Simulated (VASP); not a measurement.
# In7GaAs8 (F-43m) in VASP: further runs

In7GaAs8 is run at these levels: PBEsol; tasks: single point.

Program: VASP 6.6.1. These are calculated values, not measurements. Logs are shortened: lines on timing, memory, paths and dates and some standing lists are left out, and cuts for length are marked.

### Step 1. The cell of the first run

It takes space group F-43m (No. 216, cubic). Conventional cell: a = 12.070 Å, b = 12.070 Å, c = 12.070 Å, α = 90.00°, β = 90.00°, γ = 90.00°. Ga (site symmetry -43m) has 4 As at 2.51 Å within 3.3 Å. Within 3.5 Å of In (site symmetry 2mm) lie 4 As at 2.62 to 2.65 Å. In (site symmetry -43m) has 4 As at 2.61 Å within 3.4 Å. Within 3.3 Å of As (site symmetry 3m) lie 1 Ga at 2.51 Å and 3 In at 2.65 Å. Within 3.4 Å of As (site symmetry 3m) lie 4 In at 2.61 to 2.62 Å.

### Step 2. Single point, PBEsol

The input, INCAR:

```
ALGO = Normal ; EDIFF = 1E-6
ENCUT = 520 ; GGA = PS
ISIF = 2 ; ISMEAR = 0
LASPH = T ; LCHARG = F
LREAL = Auto ; LWAVE = F
NBANDS = 86 ; NELM = 100
PREC = Accurate ; SIGMA = 0.1
```

The input, KPOINTS:

```
k-points
0
Gamma
  6 6 6
```

The input, POSCAR:

```
In7GaAs8
1.0
   -6.0351330198      0.0000000000      6.0351330198
   -6.0351330198     -6.0351330198      0.0000000000
    0.0000000000     -6.0351330198      6.0351330198
Ga In As
1 7 8
Direct
    0.0000000000      0.5000000000      0.0000000000
    0.0005162881     -0.0005162881      0.0005162881
    0.0005162881      0.5005162881      0.4994837119
    0.0005162881     -0.0005162881      0.4994837119
    0.4994837119      0.5005162881      0.0005162881
    0.4994837119     -0.0005162881      0.0005162881
    0.4994837119      0.5005162881      0.4994837119
    0.5000000000      0.0000000000      0.5000000000
    0.1199925718      0.1400222847      0.1199925718
    0.1199925718      0.6199925718      0.1199925718
    0.1249737919      0.1250087360      0.6250087360
    0.1199925718      0.6199925718      0.6400222847
    0.6250087360      0.1250087360      0.1249737919
    0.6400222847      0.6199925718      0.1199925718
    0.6250087360      0.1250087360      0.6250087360
    0.6250087360      0.6249737919      0.6250087360
```

Potentials or basis: VASP PAW PBE potentials, release 64 (Ga_d, In_d, As).

On the command line:

```console
$ cat potpaw_PBE.64/Ga_d/POTCAR potpaw_PBE.64/In_d/POTCAR potpaw_PBE.64/As/POTCAR > POTCAR
$ mpirun -np 1 vasp_std > vasp.out
```

OUTCAR:

```text
EDIFF = 1E-6
   ENCUT = 520
   GGA = PS
   ISIF = 2
   ISMEAR = 0
   LASPH = T
   LREAL = Auto
   NELM = 100
   PREC = Accurate

 ion  position               nearest neighbor table
   1  0.000  0.500  0.000-   9 2.51  12 2.51  14 2.51  10 2.51
   2  0.001  0.999  0.001-  11 2.62  13 2.62  10 2.65   9 2.65
   3  0.001  0.501  0.499-  11 2.62  16 2.62  10 2.65  12 2.65
   4  0.001  0.999  0.499-  11 2.62  15 2.62  12 2.65   9 2.65
   5  0.499  0.501  0.001-  13 2.62  16 2.62  10 2.65  14 2.65
   6  0.499  0.999  0.001-  13 2.62  15 2.62  14 2.65   9 2.65
[... 8 lines left out ...]
  15  0.625  0.125  0.625-   8 2.61   6 2.62   7 2.62   4 2.62
  16  0.625  0.625  0.625-   8 2.61   7 2.62   3 2.62   5 2.62

  LATTYP: Found a face centered cubic cell.
 ALAT       =    12.0702660396

  Lattice vectors:

 A1 = (  -6.0351330198,   0.0000000000,   6.0351330198)
 A2 = (  -6.0351330198,  -6.0351330198,   0.0000000000)
 A3 = (   0.0000000000,  -6.0351330198,   6.0351330198)

Analysis of symmetry for initial positions (statically):
=====================================================================
 Subroutine PRICEL returns:
 Original cell was already a primitive cell.

 Routine SETGRP: Setting up the symmetry group for a
 face centered cubic supercell.

 Subroutine GETGRP returns: Found 24 space group operations
 (whereof  4 operations were pure point group operations)
 out of a pool of 48 trial point group operations.

The static configuration has the point symmetry C_2v.
 The point group associated with its full space group is T_d .

Analysis of symmetry for dynamics (positions and initial velocities):
=====================================================================
 Subroutine PRICEL returns:
 Original cell was already a primitive cell.

 Routine SETGRP: Setting up the symmetry group for a
 face centered cubic supercell.

 Subroutine GETGRP returns: Found 24 space group operations
 (whereof  4 operations were pure point group operations)
 out of a pool of 48 trial point group operations.

The dynamic configuration has the point symmetry C_2v.
 The point group associated with its full space group is T_d .

 Subroutine INISYM returns: Found 24 space group operations
 (whereof  4 operations are pure point group operations),
 and found     1 'primitive' translations

----------------------------------------------------------------------------------------

                                     Primitive cell

  volume of cell :     439.6333

  direct lattice vectors                    reciprocal lattice vectors
    -6.035133020  0.000000000  6.035133020    -0.082848215  0.082848215  0.082848215
    -6.035133020 -6.035133020  0.000000000    -0.082848215 -0.082848215 -0.082848215
     0.000000000 -6.035133020  6.035133020     0.082848215 -0.082848215  0.082848215

  length of vectors
     8.534966967  8.534966967  8.534966967     0.143497318  0.143497318  0.143497318

  position of ions in fractional coordinates (direct lattice)
     0.000000000  0.500000000  0.000000000
     0.000516288  0.999483712  0.000516288
     0.000516288  0.500516288  0.499483712
     0.000516288  0.999483712  0.499483712
     0.499483712  0.500516288  0.000516288
     0.499483712  0.999483712  0.000516288
[... 8 lines left out ...]
     0.625008736  0.125008736  0.625008736
     0.625008736  0.624973792  0.625008736

  ion indices of the primitive-cell ions
   primitive index   ion index
                 1           1
                 2           2
                 3           3
                 4           4
                 5           5
                 6           6
[... 8 lines left out ...]
                15          15
                16          16

----------------------------------------------------------------------------------------

 KPOINTS: k-points

Automatic generation of k-mesh.
 Grid dimensions read from file:
 generate k-points for:    6    6    6

 Generating k-lattice:

  Cartesian coordinates                     Fractional coordinates (reciprocal lattice)
    -0.013808036  0.013808036  0.013808036     0.166666667  0.000000000  0.000000000
    -0.013808036 -0.013808036 -0.013808036     0.000000000  0.166666667  0.000000000
     0.013808036 -0.013808036  0.013808036     0.000000000  0.000000000  0.166666667

  Length of vectors
     0.023916220  0.023916220  0.023916220

  Shift w.r.t. Gamma in fractional coordinates (k-lattice)
     0.000000000  0.000000000  0.000000000

 Subroutine IBZKPT returns following result:
 ===========================================

 Found     16 irreducible k-points:

 Following reciprocal coordinates:
            Coordinates               Weight
  0.000000  0.000000  0.000000      1.000000
  0.166667  0.000000  0.000000      8.000000
  0.333333  0.000000  0.000000      8.000000
  0.500000  0.000000  0.000000      4.000000
  0.166667  0.166667  0.000000      6.000000
  0.333333  0.166667  0.000000     24.000000
[... 8 lines left out ...]
 -0.333333  0.333333  0.166667     24.000000
 -0.333333  0.500000  0.166667     12.000000
   k-points           NKPTS =     16   k-points in BZ     NKDIM =     16   number of bands    NBANDS=     86
   number of dos      NEDOS =    301   number of ions     NIONS =     16
   total plane-waves  NPLWV = 262144
   dimension x,y,z NGX =    64 NGY =   64 NGZ =   64
   dimension x,y,z NGXF=   128 NGYF=  128 NGZF=  128
   ions per type =               1   7   8
   NGX,Y,Z   is equivalent  to a cutoff of  12.47, 12.47, 12.47 a.u.
   NGXF,Y,Z  is equivalent  to a cutoff of  24.93, 24.93, 24.93 a.u.
 SYSTEM =  unknown system
   PREC   = accura    normal or accurate (medium, high low for compatibility)
   ISTART =      0    job   : 0-new  1-cont  2-samecut
   ICHARG =      2    charge: 1-file 2-atom 10-const
   ISPIN  =      1    spin polarized calculation?
   LNONCOLLINEAR =      F non collinear calculations
   LSORBIT =      F    spin-orbit coupling
   LASPH  =      T    aspherical Exc in radial PAW
   ENCUT  =  520.0 eV  38.22 Ry    6.18 a.u.  15.87 15.87 15.87*2*pi/ulx,y,z
   NELM   =    100;   NELMIN=  2; NELMDL= -5     # of ELM steps
   EDIFF  = 0.1E-05   stopping-criterion for ELM
   LREAL  =      T    real-space projection
   EDIFFG = 0.1E-04   stopping-criterion for IOM
   NSW    =      0    number of steps for IOM
   IBRION =     -1    ionic relax: 0-MD 1-quasi-New 2-CG
   NFREE  =      0    steps in history (QN), initial steepest desc. (CG)
   ISIF   =      2    stress and relaxation
   ISYM   =      2    0-nonsym 1-usesym 2-fastsym
   POTIM  = 0.5000    time-step for ionic-motion
   TEBEG  =    0.0;   TEEND  =   0.0 temperature during run
   PSTRESS=    0.0 pullay stress
   NELECT =     144.0000    total number of electrons
   NUPDOWN=      -1.0000    fix difference up-down
   EMIN   =  10.00;   EMAX   =-10.00  energy-range for DOS
   EFERMI =   0.00;   METHOD = LEGACY
   ISMEAR =     0;   SIGMA  =   0.10  broadening in eV -4-tet -1-fermi 0-gaus
   EFERMI_NEDOS =   21; number of points for ismear=-14 and -15
   IALGO  =     38    algorithm
   IMIX   =      4    mixing-type and parameters
     AMIX     =   0.40;   BMIX     =  1.00
     AMIX_MAG =   1.60;   BMIX_MAG =  1.00
  volume/ion in A,a.u.               =      27.48       185.42
  Fermi-wavevector in a.u.,A,eV,Ry     =   1.128493  2.132542 17.326967  1.273496
  Thomas-Fermi vector in A             =   2.265183
   LORBIT       =      0    0 simple, 1 ext, 2 COOP (PROOUT), +10 PAW based schemes
   GGA     = PS    functional components
   LHFCALC =     F    Hartree Fock is set to
   AEXX    =    0.0000 exact exchange contribution
   IVDW    =     0    specifies the selected vdW correction
   LEPSILON=     F    determine dielectric tensor
   LRPA    =     F    only Hartree local field effects (RPA)
 non-spin polarized calculation
 Gauss-broadening in eV      SIGMA  =   0.10
  energy-cutoff  :      520.00
  volume of cell :      439.63
 maximum number of plane-waves:     11890
   NGX = 31   NGY = 31   NGZ = 31

 number of electron     143.9999937 magnetization

 Free energy of the ion-electron system (eV)
  ---------------------------------------------------
  ext. energy  EPLUGINS =         0.00000000
  ---------------------------------------------------
  free energy    TOTEN  =       -68.37254415 eV

  energy without entropy =      -68.37128273  energy(sigma->0) =      -68.37191344

 E-fermi :   4.2077     XC(G=0):  -9.2640

 val. band max:        4.1433503617   @ k =   0.0000   0.0000   0.0000
 cond. band min:       4.7630148147   @ k =   0.1667   0.0000   0.0000
 fundamental gap:      0.6196644530
 Fermi energy:         4.2076857410

 k-point     1 :       0.0000    0.0000    0.0000
  band No.  band energies     occupation
      1     -10.6787      2.00000
      2     -10.6787      2.00000
      3     -10.6787      2.00000
      4     -10.6078      2.00000
      5     -10.6078      2.00000
      6     -10.3196      2.00000
[... 76 lines left out ...]
     83       6.1726      0.00000
     84       7.9659      0.00000

 k-point     2 :       0.1667    0.0000    0.0000
  band No.  band energies     occupation
      1     -10.6785      2.00000
      2     -10.6785      2.00000
      3     -10.6784      2.00000
      4     -10.6077      2.00000
      5     -10.6077      2.00000
      6     -10.3158      2.00000
[... 1207 lines left out ...]
     83       7.7526      0.00000
     84       7.8305      0.00000

 k-point    16 :      -0.3333    0.5000    0.1667
  band No.  band energies     occupation
      1     -10.6777      2.00000
      2     -10.6769      2.00000
      3     -10.6768      2.00000
      4     -10.6075      2.00000
      5     -10.6073      2.00000
      6     -10.3023      2.00000
[... 76 lines left out ...]
     83       7.9372      0.00000
     84       8.0431      0.00000
 [bands above 84 left out]

------------------------ aborting loop because EDIFF is reached ----------------------------------------

  FORCE on cell =-STRESS in cart. coord.  units (eV):
  Direction    XX          YY          ZZ          XY          YZ          ZX
  --------------------------------------------------------------------------------------
  -------------------------------------------------------------------------------------
  Total        0.2876110      0.2876110      0.2876110      0.0000000      0.0000000      0.0000000
  in kB        1.0481550      1.0481550      1.0481550      0.0000000      0.0000000      0.0000000
  external PRESSURE =       1.0481550 kB  Pullay stress =       0.0000000 kB

 VOLUME and BASIS-vectors are now :
 -----------------------------------------------------------------------------
  energy-cutoff  :      520.00
  volume of cell :      439.63
      direct lattice vectors                 reciprocal lattice vectors
    -6.035133020  0.000000000  6.035133020    -0.082848215  0.082848215  0.082848215
    -6.035133020 -6.035133020  0.000000000    -0.082848215 -0.082848215 -0.082848215
     0.000000000 -6.035133020  6.035133020     0.082848215 -0.082848215  0.082848215

 POSITION                                       TOTAL-FORCE (eV/Angst)
 -----------------------------------------------------------------------------------
     -3.01757     -3.01757      0.00000        -0.000000      0.000000      0.000000
     -6.03513     -6.03513      0.00623        -0.000000      0.000000      0.018677
     -3.02380     -6.03513      3.01757        -0.018677      0.000000      0.000000
     -6.03513     -9.04647      3.01757        -0.000000      0.018677      0.000000
     -6.03513     -3.02380      3.01757        -0.000000     -0.018677      0.000000
     -9.04647     -6.03513      3.01757         0.018677      0.000000      0.000000
[... 8 lines left out ...]
     -4.52646     -4.52646      7.54402         0.000605      0.000605     -0.000605
     -7.54381     -7.54381      7.54402        -0.000605     -0.000605     -0.000605
 -----------------------------------------------------------------------------------
    total drift:                               -0.000001     -0.000001      0.000001

  FREE ENERGIE OF THE ION-ELECTRON SYSTEM (eV)
  ---------------------------------------------------
  free  energy   TOTEN  =       -68.3725441453 eV

  energy  without entropy=      -68.3712827312  energy(sigma->0) =      -68.37191344
```

Wall time 22 min (1 thread of AMD EPYC 7R13 (Zen 3), shared host); peak memory 0.74 GiB.

What came out:

| Item | Value |
| --- | --- |
| Free energy | -68.3725 eV |
| Pressure | 0.1 GPa |
| Largest force | 0.019 eV/Å |
| Band gap on the k mesh | zero (filled and empty bands touch) |

Forces in eV/Å, atoms in the order of the input:
```
Ga   0.000  0.000  0.000
In   0.000  0.000  0.019
In  -0.019  0.000  0.000
In   0.000  0.019  0.000
In   0.000 -0.019  0.000
In   0.019  0.000  0.000
In   0.000  0.000 -0.019
In   0.000  0.000  0.000
As  -0.002 -0.002 -0.002
As   0.002  0.002 -0.002
As  -0.001  0.001  0.001
As   0.002 -0.002  0.002
As   0.001 -0.001  0.001
As  -0.002  0.002  0.002
As   0.001  0.001 -0.001
As  -0.001 -0.001 -0.001
```

Caveat: the PAW data sets were made with another functional, which shifts forces and pressure a little; spin-orbit coupling is left out, which moves the levels of the heavy elements.

[end of part 1 of 2]
